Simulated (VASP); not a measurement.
A run of VASP 6.6.1 is set up as follows.

File INCAR:

```
  ALGO = Normal
  EDIFF = 1E-6
  ENCUT = 500
  GGA = PE
  GGA_COMPAT = F
  ISIF = 2
  ISMEAR = 1
  LASPH = T
  LCHARG = F
  LREAL = F
  LWAVE = F
  NBANDS = 18
  NELM = 120
  PREC = Accurate
  SIGMA = 0.05
```

The input KPOINTS:

```
k-points
0
Gamma
  7 7 7
```

POSCAR

```
Al3Pd
1.0
    0.0000000000      3.1551859332      3.1551859332
    3.1551859332      0.0000000000      3.1551859332
    3.1551859332      3.1551859332      0.0000000000
Pd Al
1 3
Direct
    0.0000000000      0.0000000000      0.0000000000
    0.5000000000      0.5000000000      0.5000000000
    0.2500000000      0.2500000000      0.2500000000
    0.7500000000      0.7500000000      0.7500000000
```

Potentials or basis: VASP PAW PBE potentials, release 64 (Pd, Al).

Run with:

```bash
$ cat potpaw_PBE.64/Pd/POTCAR potpaw_PBE.64/Al/POTCAR > POTCAR
$ mpirun -np 1 vasp_std > vasp.out
```

Task: Predict the band gap on the k mesh.

Result: Zero (an odd number of electrons rules out a gap without spin polarisation).

Task: Predict the pressure.

Result: -0.1 GPa.

Time and hardware: the PBE single point behind this (4 atoms in its input) needed 17 s (wall time) on one MPI rank of Intel Xeon (Emerald Rapids). The host was shared, so the time is rough.
